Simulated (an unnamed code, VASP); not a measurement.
**Two plane-wave programs on In2S**

INCAR

```
PREC = Accurate
ENCUT = 600
EDIFF = 1E-6
ISMEAR = 0
SIGMA = 0.2
LREAL = F
LASPH = T
NELM = 80
ALGO = Normal
ISIF = 3
LWAVE = F
LCHARG = F
GGA = PE
IBRION = 2
NSW = 80
EDIFFG = -0.025
```

The input KPOINTS:

```
regular mesh
0
Gamma
  6 6 2
```

The input POSCAR:

```
In2S
1.0
    4.0377227680     -0.0538079439      0.0028762961
   -2.0654604303      3.6336829997     -0.0587507080
    0.0080170482     -0.1844590947     11.3805501824
In S
4 2
Direct
    0.3197024322      0.6490152953      0.1433424988
    0.3504727843      0.6965734825      0.6404924247
    0.6576559557      0.3532937896      0.3571052798
    0.6718865019      0.3101966714      0.8649436500
    1.0081589018      0.0090349080     -0.0061162839
   -0.0078765759     -0.0181141469      0.5002324306
```

Input for the unnamed code:

```yaml
crystal:
  lattice:
    - [4.037722768, -0.0538079439, 0.0028762961]
    - [-2.0654604303, 3.6336829997, -0.058750708]
    - [0.0080170482, -0.1844590947, 11.3805501824]
  atoms:
    - { symbol: In, position: [0.3197024322, 0.6490152953, 0.1433424988] }
    - { symbol: In, position: [0.3504727843, 0.6965734825, 0.6404924247] }
    - { symbol: In, position: [0.6576559557, 0.3532937896, 0.3571052798] }
    - { symbol: In, position: [0.6718865019, 0.3101966714, 0.86494365] }
    - { symbol: S, position: [1.0081589018, 0.009034908, -0.0061162839] }
    - { symbol: S, position: [-0.0078765759, -0.0181141469, 0.5002324306] }
basis:
  ecutwfc: 420
kpoints:
  mp_grid: { grid: [6, 6, 2] }
hamiltonian:
  xc: pbe
scf:
  occupations: { method: gaussian, width: 0.2 }
  lower_state_search: "off"
output:
  forces: true
  stress: true
  eigenvalues: true
relax:
  adjacent_minimum: "off"
  f_tol: 0.025
  max_steps: 60
  cell: { stress_tol: 0.25 }
```

Change from the starting cell: cell x2, atoms moved at random (sigma 0.1 Å) and cell strained at random (1.5 %), then relaxed without symmetry.

Alike in both runs: task relaxation of cell and atoms; functional PBE; k mesh 6 × 6 × 2; occupations gaussian, width 0.2 eV; no spin polarisation.

|  | VASP | unnamed code |
| --- | --- | --- |
| version | VASP 6.6.1 | unnamed code |
| potentials or method | VASP PAW PBE potentials, release 64 (In_d, S) | scalar-relativistic, plane waves, PAW |
| plane-wave cutoff (eV) | 600 | 420 |
| valence electrons in the cell | 64 | 64 |

```tsv
	VASP	unnamed code	unnamed code less VASP
gap on the k mesh at the Fermi level, each at its own relaxed structure (eV)	none	none	-
relaxed volume (Å³/atom)	26.62	26.57	-0.050
relaxed length of the cell vector where the two differ most in proportion (Å)	4.086	4.061	-0.0256
```

A gap of «none» marks a metal or a gap that the smearing closes.

How long it took:

|  | unnamed code | VASP |
| --- | --- | --- |
| wall time | 54 s | not given |
| run on | 1 thread | 1 core |
| processor | Intel Xeon 6975P-C (Granite Rapids) | Intel Xeon 8259CL |
| launch command | `dft run input.yaml --threads 1 --pin off --max-ram 2560MiB --backend cpu --events-out ev --progress --plain --runs-dir out` | `mpirun -np 1 vasp_std > vasp.out` |

Each time is that of a single run on a shared host, so it is rough. The unnamed code's time covers its whole relaxation, of 5 steps. The unnamed code was a development build.
